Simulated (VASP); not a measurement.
# Se2O (P4/nmm) in VASP: single point with PBE

Aim: the single point of Se2O with PBE.

Everything below comes from runs of VASP 6.6.1. Logs are shortened: lines on timing, memory, paths and dates and some standing lists are left out, and cuts for length are marked.

### Step 1. The cell of the first run

It takes space group P4/nmm (No. 129, tetragonal). The conventional cell has a = 3.668 Å, b = 3.668 Å, c = 7.494 Å, α = 90.00°, β = 90.00°, γ = 90.00°. Se (site symmetry -4m2) has 8 Se at 2.59 to 3.32 Å and 4 O at 2.73 Å within 3.4 Å. Within 3.7 Å of Se (site symmetry 4mm) lie 5 O at 2.70 Å and 12 Se at 3.24 to 3.67 Å. O (site symmetry 4mm) has 9 Se at 2.70 to 2.73 Å and 4 O at 3.67 Å within 3.7 Å.

### Step 2. Single point, PBE

INCAR reads:

```
ALGO = Normal ; EDIFF = 1E-6
ENCUT = 600 ; GGA = PE
GGA_COMPAT = F ; ISIF = 2
ISMEAR = -1 ; LASPH = T
LCHARG = T ; LELF = T
LREAL = F ; LVHAR = T
LWAVE = F ; NBANDS = 27
NELM = 120 ; PREC = Accurate
SIGMA = 0.1
```

KPOINTS reads:

```
k-points
0
Gamma
  9 9 5
```

POSCAR reads:

```
Se2O
1.0
    3.6677190000      0.0000000000      0.0000000000
    0.0000000000      3.6677190000      0.0000000000
    0.0000000000      0.0000000000      7.4939320000
Se O
4 2
Direct
    0.0000000000      0.0000000000      0.0000000000
    0.5000000000      0.5000000000      0.0000000000
    0.5000000000      0.0000000000      0.6300000000
    0.0000000000      0.5000000000      0.3700000000
    0.5000000000      0.0000000000      0.2700000000
    0.0000000000      0.5000000000      0.7300000000
```

Potentials or basis: VASP PAW PBE potentials, release 64 (Se, O).

On the command line:

```bash
> cat potpaw_PBE.64/Se/POTCAR potpaw_PBE.64/O/POTCAR > POTCAR
> mpirun -np 1 vasp_std > vasp.out
```

OUTCAR:

```text
EDIFF = 1E-6
   ENCUT = 600
   GGA = PE
   ISIF = 2
   ISMEAR = -1
   LASPH = T
   LREAL = F
   NELM = 120
   PREC = Accurate

 ion  position               nearest neighbor table
   1  0.000  0.000  0.000-   2 2.59   2 2.59   2 2.59   2 2.59
   2  0.500  0.500  0.000-   1 2.59   1 2.59   1 2.59   1 2.59
   3  0.500  0.000  0.630-
   4  0.000  0.500  0.370-
   5  0.500  0.000  0.270-
   6  0.000  0.500  0.730-

  LATTYP: Found a simple tetragonal cell.
 ALAT       =     3.6677190000
 C/A-ratio  =     2.0432132342

  Lattice vectors:

 A1 = (   3.6677190000,   0.0000000000,   0.0000000000)
 A2 = (   0.0000000000,   3.6677190000,   0.0000000000)
 A3 = (   0.0000000000,   0.0000000000,   7.4939320000)

Analysis of symmetry for initial positions (statically):
=====================================================================
 Subroutine PRICEL returns:
 Original cell was already a primitive cell.

 Routine SETGRP: Setting up the symmetry group for a
 simple tetragonal supercell.

 Subroutine GETGRP returns: Found 16 space group operations
 (whereof  8 operations were pure point group operations)
 out of a pool of 16 trial point group operations.

The static configuration has the point symmetry D_2d.
 The point group associated with its full space group is D_4h.

Analysis of symmetry for dynamics (positions and initial velocities):
=====================================================================
 Subroutine PRICEL returns:
 Original cell was already a primitive cell.

 Routine SETGRP: Setting up the symmetry group for a
 simple tetragonal supercell.

 Subroutine GETGRP returns: Found 16 space group operations
 (whereof  8 operations were pure point group operations)
 out of a pool of 16 trial point group operations.

The dynamic configuration has the point symmetry D_2d.
 The point group associated with its full space group is D_4h.

 Subroutine INISYM returns: Found 16 space group operations
 (whereof  8 operations are pure point group operations),
 and found     1 'primitive' translations

----------------------------------------------------------------------------------------

                                     Primitive cell

  volume of cell :     100.8096

  direct lattice vectors                    reciprocal lattice vectors
     3.667719000  0.000000000  0.000000000     0.272649022  0.000000000  0.000000000
     0.000000000  3.667719000  0.000000000     0.000000000  0.272649022  0.000000000
     0.000000000  0.000000000  7.493932000     0.000000000  0.000000000  0.133441296

  length of vectors
     3.667719000  3.667719000  7.493932000     0.272649022  0.272649022  0.133441296

  position of ions in fractional coordinates (direct lattice)
     0.000000000  0.000000000  0.000000000
     0.500000000  0.500000000  0.000000000
     0.500000000  0.000000000  0.630000000
     0.000000000  0.500000000  0.370000000
     0.500000000  0.000000000  0.270000000
     0.000000000  0.500000000  0.730000000

  ion indices of the primitive-cell ions
   primitive index   ion index
                 1           1
                 2           2
                 3           3
                 4           4
                 5           5
                 6           6

----------------------------------------------------------------------------------------

 KPOINTS: k-points

Automatic generation of k-mesh.
 Grid dimensions read from file:
 generate k-points for:    9    9    5

 Generating k-lattice:

  Cartesian coordinates                     Fractional coordinates (reciprocal lattice)
     0.030294336  0.000000000  0.000000000     0.111111111  0.000000000  0.000000000
     0.000000000  0.030294336  0.000000000     0.000000000  0.111111111  0.000000000
     0.000000000  0.000000000  0.026688259     0.000000000  0.000000000  0.200000000

  Length of vectors
     0.030294336  0.030294336  0.026688259

  Shift w.r.t. Gamma in fractional coordinates (k-lattice)
     0.000000000  0.000000000  0.000000000

 Subroutine IBZKPT returns following result:
 ===========================================

 Found     45 irreducible k-points:

 Following reciprocal coordinates:
            Coordinates               Weight
  0.000000  0.000000  0.000000      1.000000
  0.111111  0.000000  0.000000      4.000000
  0.222222  0.000000  0.000000      4.000000
  0.333333  0.000000  0.000000      4.000000
  0.444444  0.000000  0.000000      4.000000
  0.111111  0.111111  0.000000      4.000000
[... 16 lines left out ...]
  0.333333  0.111111  0.200000     16.000000
  0.444444  0.111111  0.200000     16.000000
 [... further k-points ...]
   k-points           NKPTS =     45   k-points in BZ     NKDIM =     45   number of bands    NBANDS=     27
   number of dos      NEDOS =    301   number of ions     NIONS =      6
   total plane-waves  NPLWV =  54000
   dimension x,y,z NGX =    30 NGY =   30 NGZ =   60
   dimension x,y,z NGXF=    60 NGYF=   60 NGZF=  120
   ions per type =               4   2
   NGX,Y,Z   is equivalent  to a cutoff of  13.60, 13.60, 13.31 a.u.
   NGXF,Y,Z  is equivalent  to a cutoff of  27.20, 27.20, 26.62 a.u.
 SYSTEM =  unknown system
   PREC   = accura    normal or accurate (medium, high low for compatibility)
   ISTART =      0    job   : 0-new  1-cont  2-samecut
   ICHARG =      2    charge: 1-file 2-atom 10-const
   ISPIN  =      1    spin polarized calculation?
   LNONCOLLINEAR =      F non collinear calculations
   LSORBIT =      F    spin-orbit coupling
   LASPH  =      T    aspherical Exc in radial PAW
   ENCUT  =  600.0 eV  44.10 Ry    6.64 a.u.   7.33  7.33 14.97*2*pi/ulx,y,z
   NELM   =    120;   NELMIN=  2; NELMDL= -5     # of ELM steps
   EDIFF  = 0.1E-05   stopping-criterion for ELM
   LREAL  =      F    real-space projection
   EDIFFG = 0.1E-04   stopping-criterion for IOM
   NSW    =      0    number of steps for IOM
   IBRION =     -1    ionic relax: 0-MD 1-quasi-New 2-CG
   NFREE  =      0    steps in history (QN), initial steepest desc. (CG)
   ISIF   =      2    stress and relaxation
   ISYM   =      2    0-nonsym 1-usesym 2-fastsym
   POTIM  = 0.5000    time-step for ionic-motion
   TEBEG  =    0.0;   TEEND  =   0.0 temperature during run
   PSTRESS=    0.0 pullay stress
   NELECT =      36.0000    total number of electrons
   NUPDOWN=      -1.0000    fix difference up-down
   EMIN   =  10.00;   EMAX   =-10.00  energy-range for DOS
   EFERMI =   0.00;   METHOD = LEGACY
   ISMEAR =    -1;   SIGMA  =   0.10  broadening in eV -4-tet -1-fermi 0-gaus
   EFERMI_NEDOS =   21; number of points for ismear=-14 and -15
   IALGO  =     38    algorithm
   IMIX   =      4    mixing-type and parameters
     AMIX     =   0.40;   BMIX     =  1.00
     AMIX_MAG =   1.60;   BMIX_MAG =  1.00
  volume/ion in A,a.u.               =      16.80       113.38
  Fermi-wavevector in a.u.,A,eV,Ry     =   1.161471  2.194862 18.354462  1.349015
  Thomas-Fermi vector in A             =   2.298043
   LORBIT       =      0    0 simple, 1 ext, 2 COOP (PROOUT), +10 PAW based schemes
   GGA     = PE    functional components
   LHFCALC =     F    Hartree Fock is set to
   AEXX    =    0.0000 exact exchange contribution
   IVDW    =     0    specifies the selected vdW correction
   LEPSILON=     F    determine dielectric tensor
   LRPA    =     F    only Hartree local field effects (RPA)
 non-spin polarized calculation
  energy-cutoff  :      600.00
  volume of cell :      100.81
 maximum number of plane-waves:      3398
 NGX is ok and might be reduce to    30

 number of electron      35.9999997 magnetization

 Free energy of the ion-electron system (eV)
  ---------------------------------------------------
  ext. energy  EPLUGINS =         0.00000000
  ---------------------------------------------------
  free energy    TOTEN  =       -17.98919538 eV

  energy without entropy =      -17.75482246  energy(sigma->0) =      -17.87200892

 E-fermi :   4.5663     XC(G=0): -10.5885

 val. band max:        4.5524563806   @ k =   0.4444   0.4444   0.4000
 cond. band min:       4.5680409060   @ k =   0.4444   0.3333   0.0000
 fundamental gap:      0.0155845253
 Fermi energy:         4.5662552914

 k-point     1 :       0.0000    0.0000    0.0000
  band No.  band energies     occupation
      1     -13.5123      2.00000
      2     -12.6971      2.00000
      3     -11.2474      2.00000
      4      -8.4927      2.00000
      5      -7.3583      2.00000
      6      -5.3512      2.00000
[... 19 lines left out ...]
     26      10.5731      0.00000
     27      13.4958      0.00000

 k-point     2 :       0.1111    0.0000    0.0000
  band No.  band energies     occupation
      1     -13.4388      2.00000
      2     -12.6719      2.00000
      3     -11.1668      2.00000
      4      -8.4919      2.00000
      5      -7.4396      2.00000
      6      -5.7999      2.00000
[... 19 lines left out ...]
     26      11.0122      0.00000
     27      13.9019      0.00000

 k-point     3 :       0.2222    0.0000    0.0000
  band No.  band energies     occupation
      1     -13.2363      2.00000
      2     -12.6106      2.00000
      3     -10.9249      2.00000
      4      -8.4806      2.00000
      5      -7.7024      2.00000
      6      -6.7470      2.00000
[... 19 lines left out ...]
     26      12.0364      0.00000
     27      13.9150      0.00000

 k-point     4 :       0.3333    0.0000    0.0000
  band No.  band energies     occupation
      1     -12.9624      2.00000
      2     -12.5558      2.00000
      3     -10.5171      2.00000
      4      -8.4286      2.00000
      5      -8.2824      2.00000
      6      -7.5710      2.00000
[... 19 lines left out ...]
     26      12.8654      0.00000
     27      14.2074      0.00000
[... 516 lines left out ...]
      4      -8.4719      2.00000
      5      -7.6512      2.00000
      6      -6.9031      2.00000
[... 19 lines left out ...]
     26      12.3943      0.00000
     27      13.3842      0.00000

 k-point    23 :       0.3333    0.1111    0.2000
  band No.  band energies     occupation
      1     -12.8866      2.00000
      2     -12.5706      2.00000
      3     -10.4489      2.00000
      4      -8.5070      2.00000
      5      -8.0650      2.00000
      6      -7.6232      2.00000
[... 19 lines left out ...]
     26      13.0235      0.00000
     27      13.6267      0.00000

 k-point    24 :       0.4444    0.1111    0.2000
  band No.  band energies     occupation
      1     -12.6680      2.00000
      2     -12.5601      2.00000
      3      -9.8798      2.00000
      4      -9.1320      2.00000
      5      -8.1674      2.00000
      6      -7.9658      2.00000
[... 19 lines left out ...]
     26      13.6678      0.00000
     27      14.0778      0.00000

 [... further k-points ...]

------------------------ aborting loop because EDIFF is reached ----------------------------------------

  FORCE on cell =-STRESS in cart. coord.  units (eV):
  Direction    XX          YY          ZZ          XY          YZ          ZX
  --------------------------------------------------------------------------------------
  -------------------------------------------------------------------------------------
  Total       -2.4834052     -2.4834052      0.2945313      0.0000000     -0.0000000      0.0000000
  in kB      -39.4690171    -39.4690171      4.6810166      0.0000000     -0.0000000      0.0000000
  external PRESSURE =     -24.7523392 kB  Pullay stress =       0.0000000 kB

 VOLUME and BASIS-vectors are now :
 -----------------------------------------------------------------------------
  energy-cutoff  :      600.00
  volume of cell :      100.81
      direct lattice vectors                 reciprocal lattice vectors
     3.667719000  0.000000000  0.000000000     0.272649022  0.000000000  0.000000000
     0.000000000  3.667719000  0.000000000     0.000000000  0.272649022  0.000000000
     0.000000000  0.000000000  7.493932000     0.000000000  0.000000000  0.133441296

 POSITION                                       TOTAL-FORCE (eV/Angst)
 -----------------------------------------------------------------------------------
      0.00000      0.00000      0.00000         0.000000     -0.000000      0.000000
      1.83386      1.83386      0.00000         0.000000      0.000000      0.000000
      1.83386      0.00000      4.72118         0.000000     -0.000000     -0.634599
      0.00000      1.83386      2.77275         0.000000      0.000000      0.634599
      1.83386      0.00000      2.02336        -0.000000      0.000000      0.242361
      0.00000      1.83386      5.47057         0.000000      0.000000     -0.242361
 -----------------------------------------------------------------------------------
    total drift:                                0.000000      0.000000     -0.000000

  FREE ENERGIE OF THE ION-ELECTRON SYSTEM (eV)
  ---------------------------------------------------
  free  energy   TOTEN  =       -17.9891953772 eV

  energy  without entropy=      -17.7548224569  energy(sigma->0) =      -17.87200892
```

It took 3.2 min on 1 thread of Intel Xeon (Emerald Rapids), shared host; peak memory 0.29 GiB.

What came out:

- Free energy: -17.9892 eV
- Pressure: -2.5 GPa
- Largest force: 0.635 eV/Å
- Band gap on the k mesh: zero (bands 18 and 19 overlap by 0.82 eV)

Forces in eV/Å, atoms in the order of the input:
```
Se   0.000  0.000  0.000
Se   0.000  0.000  0.000
Se   0.000  0.000 -0.635
Se   0.000  0.000  0.635
O    0.000  0.000  0.242
O    0.000  0.000 -0.242
```
